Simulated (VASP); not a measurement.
# ScGaCl6 (P1) in VASP: single point with PBEsol

Aim: the single point of ScGaCl6 with PBEsol.

All numbers are computed with VASP 6.6.1; they aren't measurements. Logs are shortened: lines on timing, memory, paths and dates and some standing lists are left out, and cuts for length are marked.

## 1. The cell of the first run

The typed cell holds 8 atoms: a = 4.968 Å, b = 3.630 Å, c = 12.098 Å, α = 90.02°, β = 90.00°, γ = 90.00°.

## 2. Single point, PBEsol

Input file INCAR:

```
SYSTEM = ScGaCl6
ALGO = Normal
EDIFF = 1E-6
ENCUT = 520
GGA = PS
ISIF = 2
ISMEAR = -1
LASPH = .True.
LCHARG = .False.
LREAL = .False.
LWAVE = .False.
NBANDS = 43
NELM = 80
PREC = Accurate
SIGMA = 0.05
```

Input file KPOINTS:

```
k-points
0
Gamma
  4 4 2
  0 0 0
```

Input file POSCAR:

```
ScGaCl6
1.0
    4.9683435641     -0.0003514901     -0.0014789719
    0.0004779964      3.6302387442     -0.0096053612
    0.0026166136      0.0281837041     12.0980267530
Sc Ga Cl
1 1 6
Direct
    0.1513232143     -0.0508205282     -0.0078980152
   -0.5378005178     -0.0509524842      0.4920139829
    0.6508034812      0.9492660976     -0.0078938240
    0.1729085477      0.4490562308      0.4919978027
    0.6650669904     -0.0511574864      0.3382223034
    0.6650699251     -0.0508063357      0.6458148915
    0.1503822975      0.4493846124      0.1314732990
    0.1503404315      0.4490817290      0.8527386391
```

Potentials or basis: VASP PAW PBE potentials, release 64 (Sc_sv, Ga_d, Cl).

Launch:

```sh
$ cat potpaw_PBE.64/Sc_sv/POTCAR potpaw_PBE.64/Ga_d/POTCAR potpaw_PBE.64/Cl/POTCAR > POTCAR
$ mpirun -np 1 vasp_std > vasp.out
```

OUTCAR:

```text
SYSTEM = ScGaCl6
   EDIFF = 1E-6
   ENCUT = 520
   GGA = PS
   ISIF = 2
   ISMEAR = -1
   LASPH = .True.
   LREAL = .False.
   NELM = 80
   PREC = Accurate

 ion  position               nearest neighbor table
   1  0.151  0.949  0.992-   8 2.48   7 2.48   8 2.48   7 2.48   3 2.48   3 2.49
   2  0.462  0.949  0.492-   6 2.12   5 2.12   4 2.32   4 2.32
   3  0.651  0.949  0.992-   1 2.48   1 2.49
   4  0.173  0.449  0.492-   2 2.32   2 2.32
   5  0.665  0.949  0.338-   2 2.12
   6  0.665  0.949  0.646-   2 2.12
   7  0.150  0.449  0.131-   1 2.48   1 2.48
   8  0.150  0.449  0.853-   1 2.48   1 2.48

  LATTYP: Found a triclinic cell.
 ALAT       =    12.0980598645
 B/A-ratio  =     0.3000688973
 C/A-ratio  =     0.4106727733
 COS(alpha) =     0.0000617123
 COS(beta)  =     0.0000815593
 COS(gamma) =     0.0003162889

  Lattice vectors:

 A1 = (  -0.0026166136,  -0.0281837041, -12.0980267530)
 A2 = (   0.0004779964,   3.6302387442,  -0.0096053612)
 A3 = (   4.9683435641,  -0.0003514901,  -0.0014789719)

Analysis of symmetry for initial positions (statically):
=====================================================================
 Subroutine PRICEL returns:
 Original cell was already a primitive cell.

 Routine SETGRP: Setting up the symmetry group for a
 triclinic supercell.

 Subroutine GETGRP returns: Found  1 space group operations
 (whereof  1 operations were pure point group operations)
 out of a pool of  2 trial point group operations.

The static configuration has the point symmetry C_1 .

Analysis of symmetry for dynamics (positions and initial velocities):
=====================================================================
 Subroutine PRICEL returns:
 Original cell was already a primitive cell.

 Routine SETGRP: Setting up the symmetry group for a
 triclinic supercell.

 Subroutine GETGRP returns: Found  1 space group operations
 (whereof  1 operations were pure point group operations)
 out of a pool of  2 trial point group operations.

The dynamic configuration has the point symmetry C_1 .

 Subroutine INISYM returns: Found  1 space group operations
 (whereof  1 operations are pure point group operations),
 and found     1 'primitive' translations

----------------------------------------------------------------------------------------

                                     Primitive cell
[... 101 lines left out ...]
   NSW    =      0    number of steps for IOM
   IBRION =     -1    ionic relax: 0-MD 1-quasi-New 2-CG
   NFREE  =      0    steps in history (QN), initial steepest desc. (CG)
   ISIF   =      2    stress and relaxation
   ISYM   =      2    0-nonsym 1-usesym 2-fastsym
   POTIM  = 0.5000    time-step for ionic-motion
   TEBEG  =    0.0;   TEEND  =   0.0 temperature during run
   PSTRESS=    0.0 pullay stress
   NELECT =      66.0000    total number of electrons
   NUPDOWN=      -1.0000    fix difference up-down
   EMIN   =  10.00;   EMAX   =-10.00  energy-range for DOS
   EFERMI =   0.00;   METHOD = LEGACY
   ISMEAR =    -1;   SIGMA  =   0.05  broadening in eV -4-tet -1-fermi 0-gaus
   EFERMI_NEDOS =   21; number of points for ismear=-14 and -15
   IALGO  =     38    algorithm
   IMIX   =      4    mixing-type and parameters
     AMIX     =   0.40;   BMIX     =  1.00
     AMIX_MAG =   1.60;   BMIX_MAG =  1.00
  volume/ion in A,a.u.               =      27.28       184.06
  Fermi-wavevector in a.u.,A,eV,Ry     =   1.098925  2.076667 16.430893  1.207637
  Thomas-Fermi vector in A             =   2.235311
   LORBIT       =      0    0 simple, 1 ext, 2 COOP (PROOUT), +10 PAW based schemes
   GGA     = PS    functional components
   LHFCALC =     F    Hartree Fock is set to
   AEXX    =    0.0000 exact exchange contribution
   IVDW    =     0    specifies the selected vdW correction
   LEPSILON=     F    determine dielectric tensor
   LRPA    =     F    only Hartree local field effects (RPA)
 non-spin polarized calculation
  energy-cutoff  :      520.00
  volume of cell :      218.20
 maximum number of plane-waves:      5921
 NGX is ok and might be reduce to    40

 number of electron      65.9999985 magnetization

 Free energy of the ion-electron system (eV)
  ---------------------------------------------------
  ext. energy  EPLUGINS =         0.00000000
  ---------------------------------------------------
  free energy    TOTEN  =       -34.41776612 eV

  energy without entropy =      -34.41776612  energy(sigma->0) =      -34.41776612

 E-fermi :   0.7694     XC(G=0):  -8.2104

 val. band max:       -0.4493332720   @ k =   0.5000  -0.0000   0.0000
 cond. band min:       2.4873233311   @ k =   0.0000   0.5000   0.5000
 fundamental gap:      2.9366566031
 Fermi energy:         0.7694161492

 k-point     1 :       0.0000    0.0000    0.0000
  band No.  band energies     occupation
      1     -48.7657      2.00000
      2     -27.4915      2.00000
      3     -27.4862      2.00000
      4     -27.4098      2.00000
      5     -15.4881      2.00000
      6     -14.8868      2.00000
[... 909 lines left out ...]
     42       8.1125      0.00000
     43       8.1845      0.00000

------------------------ aborting loop because EDIFF is reached ----------------------------------------

  FORCE on cell =-STRESS in cart. coord.  units (eV):
  Direction    XX          YY          ZZ          XY          YZ          ZX
  --------------------------------------------------------------------------------------
  -------------------------------------------------------------------------------------
  Total       -0.0262341     -0.0019731     -0.0817706     -0.0012576     -0.0003417      0.0007065
  in kB       -0.1926252     -0.0144877     -0.6004043     -0.0092339     -0.0025090      0.0051874
  external PRESSURE =      -0.2691724 kB  Pullay stress =       0.0000000 kB

 VOLUME and BASIS-vectors are now :
 -----------------------------------------------------------------------------
  energy-cutoff  :      520.00
  volume of cell :      218.20
      direct lattice vectors                 reciprocal lattice vectors
     4.968343564 -0.000351490 -0.001478972     0.201274311 -0.000026617 -0.000043470
     0.000477996  3.630238744 -0.009605361     0.000019297  0.275462276 -0.000641724
     0.002616614  0.028183704 12.098026753     0.000024621  0.000218703  0.082657593

 POSITION                                       TOTAL-FORCE (eV/Angst)
 -----------------------------------------------------------------------------------
      0.75488      3.47366     11.99314        -0.001584      0.001078      0.000681
      2.29811      3.45897      5.94260         0.050063      0.000358     -0.000100
      3.23646      3.47380     11.99245         0.001312     -0.000277     -0.000128
      0.86057      1.64399      5.94763         0.001899     -0.000003      0.000036
      3.30562      3.45382      4.08172        -0.026105      0.000172      0.045456
      3.30644      3.46377      7.80298        -0.025894     -0.000213     -0.045073
      0.74771      1.63503      1.58603         0.000188     -0.000568      0.032557
      0.74939      1.65425     10.31192         0.000119     -0.000548     -0.033430
 -----------------------------------------------------------------------------------
    total drift:                                0.000038      0.000652      0.000615

  FREE ENERGIE OF THE ION-ELECTRON SYSTEM (eV)
  ---------------------------------------------------
  free  energy   TOTEN  =       -34.4177661178 eV

  energy  without entropy=      -34.4177661178  energy(sigma->0) =      -34.41776612
```

OSZICAR:

```text
N       E                     dE             d eps       ncg     rms          rms(c)
DAV:   1     0.833072994143E+03    0.83307E+03   -0.27795E+04  1793   0.160E+03
DAV:   2     0.930555410849E+02   -0.74002E+03   -0.71562E+03  2064   0.477E+02
DAV:   3    -0.288335184936E+02   -0.12189E+03   -0.11636E+03  2239   0.168E+02
DAV:   4    -0.372940148200E+02   -0.84605E+01   -0.84173E+01  2696   0.529E+01
DAV:   5    -0.374330232645E+02   -0.13901E+00   -0.13866E+00  2104   0.625E+00    0.132E+01
DAV:   6    -0.346107798022E+02    0.28222E+01   -0.45236E+00  2413   0.252E+01    0.752E+00
DAV:   7    -0.344339900363E+02    0.17679E+00   -0.99873E-01  2696   0.952E+00    0.343E+00
DAV:   8    -0.344406444790E+02   -0.66544E-02   -0.44108E-01  2378   0.683E+00    0.107E+00
DAV:   9    -0.344203292490E+02    0.20315E-01   -0.10101E-01  2328   0.480E+00    0.574E-01
DAV:  10    -0.344192565430E+02    0.10727E-02   -0.18813E-02  2384   0.160E+00    0.341E-01
DAV:  11    -0.344182000200E+02    0.10565E-02   -0.51517E-03  2552   0.828E-01    0.107E-01
DAV:  12    -0.344180652631E+02    0.13476E-03   -0.17315E-03  2344   0.297E-01    0.489E-02
DAV:  13    -0.344179391836E+02    0.12608E-03   -0.42223E-04  2984   0.183E-01    0.329E-02
DAV:  14    -0.344177816879E+02    0.15750E-03   -0.23150E-04  2496   0.164E-01    0.246E-02
DAV:  15    -0.344177637054E+02    0.17983E-04   -0.16498E-04  2480   0.856E-02    0.159E-02
DAV:  16    -0.344177675069E+02   -0.38015E-05   -0.26091E-05  2013   0.232E-02    0.903E-03
DAV:  17    -0.344177659103E+02    0.15966E-05   -0.41600E-06  2056   0.190E-02    0.364E-03
DAV:  18    -0.344177661178E+02   -0.20751E-06   -0.31387E-06  1685   0.104E-02
   1 F= -.34417766E+02 E0= -.34417766E+02  d E =-.872706E-11
```

stdout:

```text
POSCAR found type information on POSCAR ScGaCl
 POSCAR found :  3 types and       8 ions
 scaLAPACK will be used
 -----------------------------------------------------------------------------
|                                                                             |
|                                                                             |
|     You enforced a specific xc type in the INCAR file but a different       |
|     I HOPE YOU KNOW WHAT YOU ARE DOING!                                     |
|                                                                             |
 -----------------------------------------------------------------------------

 LDA part: xc-table for (Slater+PW92), standard interpolation
 POSCAR, INCAR and KPOINTS ok, starting setup
 FFT: planning ... GRIDC
 FFT: planning ... GRID_SOFT
 FFT: planning ... GRID
 WAVECAR not read
 entering main loop
```

It took 3.3 min on 1 thread of Intel Xeon 6975P-C (Granite Rapids), shared host; peak memory 0.39 GiB.

Results:

```
Free energy            : -34.4178 eV
Pressure               : 0.0 GPa
Largest force          : 0.052 eV/Å
Band gap on the k mesh : 2.94 eV (least direct gap 3.04 eV)
```

Forces on the atoms (eV/Å):
```
Sc  -0.002  0.001  0.001
Ga   0.050  0.000  0.000
Cl   0.001  0.000  0.000
Cl   0.002  0.000  0.000
Cl  -0.026  0.000  0.045
Cl  -0.026  0.000 -0.045
Cl   0.000 -0.001  0.033
Cl   0.000 -0.001 -0.033
```

Levels at points of the mesh, in eV from the valence-band top:
```tsv
k point	band 29	band 30	band 31	band 32	band 33	band 34	band 35	band 36	band 37	band 38
(0.00, 0.00, 0.00)	-0.54	-0.38	-0.19	-0.10	-0.05	2.99	3.31	3.41	3.84	4.18
(0.50, 0.00, 0.00)	-0.57	-0.42	-0.34	-0.09	0.00	3.04	3.53	4.27	4.39	5.34
(0.00, 0.50, 0.00)	-1.02	-0.93	-0.82	-0.61	-0.51	2.94	3.46	3.97	4.39	4.59
(0.50, 0.50, 0.00)	-1.04	-0.89	-0.70	-0.66	-0.19	4.01	4.14	4.16	4.50	5.64
(0.00, 0.00, 0.50)	-0.61	-0.42	-0.19	-0.11	-0.04	3.00	3.34	3.41	3.84	4.18
(0.50, 0.00, 0.50)	-0.56	-0.47	-0.34	-0.09	0.00	3.04	3.54	4.27	4.39	5.34
(0.00, 0.50, 0.50)	-1.02	-0.90	-0.82	-0.59	-0.54	2.94	3.46	3.97	4.39	4.60
(0.50, 0.50, 0.50)	-1.20	-0.80	-0.70	-0.68	-0.19	4.01	4.14	4.16	4.53	5.63
```

Caveat: the k points lie up to 0.43 Å⁻¹ apart; the PAW data sets were made with another functional, which shifts forces and pressure a little.
